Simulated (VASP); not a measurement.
# Sn3Te2O (P6/mmm) in VASP: single point with PBE

Aim: the single point of Sn3Te2O with PBE.

Program: VASP 6.6.1. These are calculated values, not measurements. Logs are shortened: lines on timing, memory, paths and dates and some standing lists are left out, and cuts for length are marked.

**1. The cell of the first run**

Symmetry: P6/mmm, No. 191, hexagonal system. The conventional cell has a = 5.170 Å, b = 5.170 Å, c = 9.406 Å, α = 90.00°, β = 90.00°, γ = 120.00°. Sn (site symmetry -6m2) has 3 Sn at 2.99 Å and 3 O at 2.99 Å and 6 Te at 3.63 Å within 3.9 Å. Within 3.5 Å of Sn (site symmetry 6/mmm) lie 2 Te at 2.64 Å. Within 2.7 Å of Te (site symmetry 6mm) lie 1 O at 2.06 Å and 1 Sn at 2.64 Å. Within 2.7 Å of O (site symmetry 6/mmm) lie 2 Te at 2.06 Å.

The cell was generated, and may not be a known phase.

**2. Single point, PBE**

INCAR

```
SYSTEM = Sn3Te2O
PREC     = Accurate       ! precision mode
ENCUT    = 600            ! plane-wave cutoff, eV
EDIFF    = 1E-6           ! SCF threshold, eV
ISMEAR   = 0              ! smearing method
SIGMA    = 0.15           ! smearing width, eV
LREAL    = .FALSE.        ! projectors in reciprocal space
LASPH    = .TRUE.         ! aspherical terms in the spheres
NELM     = 120            ! most SCF steps
ALGO     = Normal         ! electronic algorithm
ISIF     = 2              ! what is computed and relaxed
LWAVE    = .FALSE.        ! write WAVECAR
LCHARG   = .FALSE.        ! write CHGCAR
GGA      = PE             ! functional
NBANDS   = 39             ! bands
GGA_COMPAT= .FALSE.
```

KPOINTS

```
regular mesh
0
G
  3 3 1
  0 0 0
```

POSCAR

```
Sn3Te2O
1.0
    5.1702643971      0.0000000033      0.0000000000
   -2.5851322014      4.4775803105      0.0000000000
    0.0000000000      0.0000000000      9.4061404176
Sn Te O
3 2 1
Direct
    0.3333333333      0.6666666667      0.5000000000
    0.6666666667      0.3333333333      0.5000000000
    0.0000000000      0.0000000000      0.0000000000
    0.0000000000      0.0000000000      0.7192590642
    0.0000000000      0.0000000000      0.2807409358
    0.0000000000      0.0000000000      0.5000000000
```

Potentials or basis: VASP PAW PBE potentials, release 64 (Sn_d, Te, O).

Launch:

```console
$ cat potpaw_PBE.64/Sn_d/POTCAR potpaw_PBE.64/Te/POTCAR potpaw_PBE.64/O/POTCAR > POTCAR
$ mpirun -np 1 vasp_std > vasp.out
```

OUTCAR:

```text
SYSTEM = Sn3Te2O
   PREC = Accurate
   ENCUT = 600
   EDIFF = 1E-6
   ISMEAR = 0
   LREAL = .FALSE.
   LASPH = .TRUE.
   NELM = 120
   ISIF = 2
   GGA = PE

 ion  position               nearest neighbor table
   1  0.333  0.667  0.500-   2 2.99   2 2.99   2 2.99   5 3.63   4 3.63   5 3.63   4 3.63   5 3.63
                             4 3.63
   2  0.667  0.333  0.500-   1 2.99   1 2.99   1 2.99   5 3.63   4 3.63   4 3.63   5 3.63   4 3.63
                             5 3.63
   3  0.000  0.000  0.000-   4 2.64   5 2.64
   4  0.000  0.000  0.719-   6 2.06   3 2.64   1 3.63   2 3.63   1 3.63   2 3.63   2 3.63   1 3.63

   5  0.000  0.000  0.281-   6 2.06   3 2.64   1 3.63   2 3.63   1 3.63   2 3.63   2 3.63   1 3.63

   6  0.000  0.000  0.500-   4 2.06   5 2.06

  LATTYP: Found a hexagonal cell.
 ALAT       =     5.1702643971
 C/A-ratio  =     1.8192764809

  Lattice vectors:

 A1 = (   5.1702643971,   0.0000000033,   0.0000000000)
 A2 = (  -2.5851322014,   4.4775803105,   0.0000000000)
 A3 = (   0.0000000000,   0.0000000000,   9.4061404176)

Analysis of symmetry for initial positions (statically):
=====================================================================
 Subroutine PRICEL returns:
 Original cell was already a primitive cell.

 Routine SETGRP: Setting up the symmetry group for a
 hexagonal supercell.

 Subroutine GETGRP returns: Found 24 space group operations
 (whereof 24 operations were pure point group operations)
 out of a pool of 24 trial point group operations.

The static configuration has the point symmetry D_6h.

Analysis of symmetry for dynamics (positions and initial velocities):
=====================================================================
 Subroutine PRICEL returns:
 Original cell was already a primitive cell.

 Routine SETGRP: Setting up the symmetry group for a
 hexagonal supercell.

 Subroutine GETGRP returns: Found 24 space group operations
 (whereof 24 operations were pure point group operations)
 out of a pool of 24 trial point group operations.

The dynamic configuration has the point symmetry D_6h.

 Subroutine INISYM returns: Found 24 space group operations
 (whereof 24 operations are pure point group operations),
 and found     1 'primitive' translations

----------------------------------------------------------------------------------------

                                     Primitive cell

  volume of cell :     217.7547

  direct lattice vectors                    reciprocal lattice vectors
     5.170264397  0.000000003  0.000000000     0.193413706  0.111667456  0.000000000
    -2.585132201  4.477580310  0.000000000    -0.000000000  0.223334911  0.000000000
     0.000000000  0.000000000  9.406140418     0.000000000  0.000000000  0.106313531

  length of vectors
     5.170264397  5.170264397  9.406140418     0.223334911  0.223334911  0.106313531

  position of ions in fractional coordinates (direct lattice)
     0.333333333  0.666666667  0.500000000
     0.666666667  0.333333333  0.500000000
     0.000000000  0.000000000  0.000000000
     0.000000000  0.000000000  0.719259064
     0.000000000  0.000000000  0.280740936
     0.000000000  0.000000000  0.500000000

  ion indices of the primitive-cell ions
   primitive index   ion index
                 1           1
                 2           2
                 3           3
                 4           4
                 5           5
                 6           6

----------------------------------------------------------------------------------------

 KPOINTS: regular mesh

Automatic generation of k-mesh.
 Grid dimensions read from file:
 generate k-points for:    3    3    1

 Generating k-lattice:

  Cartesian coordinates                     Fractional coordinates (reciprocal lattice)
     0.064471235  0.037222485  0.000000000     0.333333333  0.000000000  0.000000000
    -0.000000000  0.074444970  0.000000000     0.000000000  0.333333333  0.000000000
     0.000000000  0.000000000  0.106313531     0.000000000  0.000000000  1.000000000

  Length of vectors
     0.074444970  0.074444970  0.106313531

  Shift w.r.t. Gamma in fractional coordinates (k-lattice)
     0.000000000  0.000000000  0.000000000

 Subroutine IBZKPT returns following result:
 ===========================================

 Found      3 irreducible k-points:

 Following reciprocal coordinates:
            Coordinates               Weight
  0.000000  0.000000  0.000000      1.000000
  0.333333  0.000000  0.000000      6.000000
  0.333333  0.333333  0.000000      2.000000
   k-points           NKPTS =      3   k-points in BZ     NKDIM =      3   number of bands    NBANDS=     39
   number of dos      NEDOS =    301   number of ions     NIONS =      6
   total plane-waves  NPLWV = 141120
   dimension x,y,z NGX =    42 NGY =   42 NGZ =   80
   dimension x,y,z NGXF=    84 NGYF=   84 NGZF=  160
   ions per type =               3   2   1
   NGX,Y,Z   is equivalent  to a cutoff of  13.50, 13.50, 14.14 a.u.
   NGXF,Y,Z  is equivalent  to a cutoff of  27.01, 27.01, 28.28 a.u.
 SYSTEM =  Sn3Te2O
   PREC   = accura    normal or accurate (medium, high low for compatibility)
   ISTART =      0    job   : 0-new  1-cont  2-samecut
   ICHARG =      2    charge: 1-file 2-atom 10-const
   ISPIN  =      1    spin polarized calculation?
   LNONCOLLINEAR =      F non collinear calculations
   LSORBIT =      F    spin-orbit coupling
   LASPH  =      T    aspherical Exc in radial PAW
   ENCUT  =  600.0 eV  44.10 Ry    6.64 a.u.  10.33 10.33 18.79*2*pi/ulx,y,z
   NELM   =    120;   NELMIN=  2; NELMDL= -5     # of ELM steps
   EDIFF  = 0.1E-05   stopping-criterion for ELM
   LREAL  =      F    real-space projection
   EDIFFG = 0.1E-04   stopping-criterion for IOM
   NSW    =      0    number of steps for IOM
   IBRION =     -1    ionic relax: 0-MD 1-quasi-New 2-CG
   NFREE  =      0    steps in history (QN), initial steepest desc. (CG)
   ISIF   =      2    stress and relaxation
   ISYM   =      2    0-nonsym 1-usesym 2-fastsym
   POTIM  = 0.5000    time-step for ionic-motion
   TEBEG  =    0.0;   TEEND  =   0.0 temperature during run
   PSTRESS=    0.0 pullay stress
   NELECT =      60.0000    total number of electrons
   NUPDOWN=      -1.0000    fix difference up-down
   EMIN   =  10.00;   EMAX   =-10.00  energy-range for DOS
   EFERMI =   0.00;   METHOD = LEGACY
   ISMEAR =     0;   SIGMA  =   0.15  broadening in eV -4-tet -1-fermi 0-gaus
   EFERMI_NEDOS =   21; number of points for ismear=-14 and -15
   IALGO  =     38    algorithm
   IMIX   =      4    mixing-type and parameters
     AMIX     =   0.40;   BMIX     =  1.00
     AMIX_MAG =   1.60;   BMIX_MAG =  1.00
  volume/ion in A,a.u.               =      36.29       244.91
  Fermi-wavevector in a.u.,A,eV,Ry     =   1.065294  2.013113 15.440582  1.134851
  Thomas-Fermi vector in A             =   2.200841
   LORBIT       =      0    0 simple, 1 ext, 2 COOP (PROOUT), +10 PAW based schemes
   GGA     = PE    functional components
   LHFCALC =     F    Hartree Fock is set to
   AEXX    =    0.0000 exact exchange contribution
   IVDW    =     0    specifies the selected vdW correction
   LEPSILON=     F    determine dielectric tensor
   LRPA    =     F    only Hartree local field effects (RPA)
 non-spin polarized calculation
 Gauss-broadening in eV      SIGMA  =   0.15
  energy-cutoff  :      600.00
  volume of cell :      217.75
 maximum number of plane-waves:      7303
 NGX is ok and might be reduce to    42

 number of electron      60.0000003 magnetization

 Free energy of the ion-electron system (eV)
  ---------------------------------------------------
  ext. energy  EPLUGINS =         0.00000000
  ---------------------------------------------------
  free energy    TOTEN  =       -20.80689234 eV

  energy without entropy =      -20.77813360  energy(sigma->0) =      -20.79251297

 E-fermi :   4.2712     XC(G=0):  -8.0089

 val. band max:        3.7704099942   @ k =   0.3333   0.0000   0.0000
 cond. band min:       4.2982038667   @ k =   0.3333   0.3333   0.0000
 fundamental gap:      0.5277938725
 Fermi energy:         4.2711579234

 k-point     1 :       0.0000    0.0000    0.0000
  band No.  band energies     occupation
      1     -18.3722      2.00000
      2     -18.2976      2.00000
      3     -18.2976      2.00000
      4     -18.2465      2.00000
      5     -18.2465      2.00000
      6     -17.6465      2.00000
      7     -17.5615      2.00000
      8     -17.5615      2.00000
      9     -17.5050      2.00000
     10     -17.5050      2.00000
     11     -17.4641      2.00000
     12     -17.4641      2.00000
     13     -17.4639      2.00000
     14     -17.3810      2.00000
     15     -17.3810      2.00000
     16     -15.2321      2.00000
     17      -8.3350      2.00000
     18      -7.4460      2.00000
     19      -4.6108      2.00000
     20      -2.8343      2.00000
     21      -2.4180      2.00000
     22      -0.8861      2.00000
     23      -0.8861      2.00000
     24       0.7542      2.00000
     25       2.1023      2.00000
     26       2.1023      2.00000
     27       2.4577      2.00000
     28       2.5745      2.00000
     29       2.5745      2.00000
     30       2.6048      2.00000
     31       2.6048      2.00000
     32       5.0503      0.00000
     33       5.5211      0.00000
     34       5.5211      0.00000
     35       5.6781      0.00000
     36       6.9100      0.00000
     37       6.9276      0.00000
     38       9.0923      0.00000
     39       9.2129      0.00000

 k-point     2 :       0.3333    0.0000    0.0000
  band No.  band energies     occupation
      1     -18.3719      2.00000
      2     -18.2975      2.00000
      3     -18.2969      2.00000
      4     -18.2467      2.00000
      5     -18.2466      2.00000
      6     -17.6262      2.00000
      7     -17.5858      2.00000
      8     -17.5683      2.00000
      9     -17.5627      2.00000
     10     -17.5464      2.00000
     11     -17.4812      2.00000
     12     -17.4575      2.00000
     13     -17.4509      2.00000
     14     -17.3340      2.00000
     15     -17.3172      2.00000
     16     -15.2059      2.00000
     17      -8.2639      2.00000
     18      -7.3390      2.00000
     19      -4.5338      2.00000
     20      -2.7955      2.00000
     21      -2.6244      2.00000
     22      -1.7278      2.00000
     23      -1.3363      2.00000
     24       0.5200      2.00000
     25       0.7308      2.00000
     26       1.8301      2.00000
     27       1.9243      2.00000
     28       2.4079      2.00000
     29       3.5349      2.00000
     30       3.7704      2.00000
     31       4.4654      0.06709
     32       5.1752      0.00000
     33       5.2713      0.00000
     34       5.5266      0.00000
     35       5.7579      0.00000
     36       6.2324      0.00000
     37       7.7442      0.00000
     38       8.5690      0.00000
     39       8.8846      0.00000

 k-point     3 :       0.3333    0.3333    0.0000
  band No.  band energies     occupation
      1     -18.3717      2.00000
      2     -18.2970      2.00000
      3     -18.2970      2.00000
      4     -18.2467      2.00000
      5     -18.2467      2.00000
      6     -17.6264      2.00000
      7     -17.6006      2.00000
      8     -17.6006      2.00000
      9     -17.5759      2.00000
     10     -17.5136      2.00000
     11     -17.5136      2.00000
     12     -17.4514      2.00000
     13     -17.3902      2.00000
     14     -17.3902      2.00000
     15     -17.2641      2.00000
     16     -15.1944      2.00000
     17      -8.2279      2.00000
     18      -7.2832      2.00000
     19      -3.8561      2.00000
     20      -3.8561      2.00000
     21      -2.7762      2.00000
     22      -2.5510      2.00000
     23       0.6053      2.00000
     24       0.6053      2.00000
     25       0.9556      2.00000
     26       0.9556      2.00000
     27       1.8903      2.00000
     28       1.8903      2.00000
     29       2.0102      2.00000
     30       4.2982      0.79873
     31       4.8391      0.00000
     32       4.8391      0.00000
     33       5.5988      0.00000
     34       5.5988      0.00000
     35       6.0965      0.00000
     36       7.2456      0.00000
     37       7.2456      0.00000
     38       9.4387      0.00000
     39       9.4387      0.00000

------------------------ aborting loop because EDIFF is reached ----------------------------------------

  FORCE on cell =-STRESS in cart. coord.  units (eV):
  Direction    XX          YY          ZZ          XY          YZ          ZX
  --------------------------------------------------------------------------------------
  -------------------------------------------------------------------------------------
  Total        0.8947964      0.8947964     -0.2724122      0.0000000     -0.0000000      0.0000000
  in kB        6.5836571      6.5836571     -2.0043314      0.0000000     -0.0000000      0.0000000
  external PRESSURE =       3.7209943 kB  Pullay stress =       0.0000000 kB

 VOLUME and BASIS-vectors are now :
 -----------------------------------------------------------------------------
  energy-cutoff  :      600.00
  volume of cell :      217.75
      direct lattice vectors                 reciprocal lattice vectors
     5.170264397  0.000000003  0.000000000     0.193413706  0.111667456  0.000000000
    -2.585132201  4.477580310  0.000000000    -0.000000000  0.223334911  0.000000000
     0.000000000  0.000000000  9.406140418     0.000000000  0.000000000  0.106313531

 POSITION                                       TOTAL-FORCE (eV/Angst)
 -----------------------------------------------------------------------------------
     -0.00000      2.98505      4.70307         0.000000     -0.000000      0.000000
      2.58513      1.49253      4.70307        -0.000000      0.000000      0.000000
      0.00000      0.00000      0.00000        -0.000000     -0.000000      0.000000
      0.00000      0.00000      6.76545         0.000000     -0.000000     -0.043499
      0.00000      0.00000      2.64069        -0.000000      0.000000      0.043499
      0.00000      0.00000      4.70307        -0.000000     -0.000000      0.000000
 -----------------------------------------------------------------------------------
    total drift:                                0.000000      0.000000     -0.000000

  FREE ENERGIE OF THE ION-ELECTRON SYSTEM (eV)
  ---------------------------------------------------
  free  energy   TOTEN  =       -20.8068923420 eV

  energy  without entropy=      -20.7781335951  energy(sigma->0) =      -20.79251297
```

It took 80 s on 1 thread of Intel Xeon 8481C, shared host; peak memory 0.38 GiB.

Results:

* Free energy: -20.8069 eV
* Pressure: 0.4 GPa
* Largest force: 0.043 eV/Å
* Band gap on the k mesh: zero (bands 30 and 31 overlap by 1.69 eV)

Forces in eV/Å, atoms in the order of the input:
```
Sn   0.000  0.000  0.000
Sn   0.000  0.000  0.000
Sn   0.000  0.000  0.000
Te   0.000  0.000 -0.043
Te   0.000  0.000  0.043
O    0.000  0.000  0.000
```

Stress tensor (GPa, compression positive):
```
 0.66  0.00  0.00
 0.00  0.66  0.00
 0.00  0.00 -0.20
```

Caveat: the k points lie up to 0.67 Å⁻¹ apart, too coarse for converged energies and pressures of a metal; spin-orbit coupling is left out, which moves the levels of the heavy elements.

The gap in the log of VASP goes by the Fermi energy; the results here count the filled bands.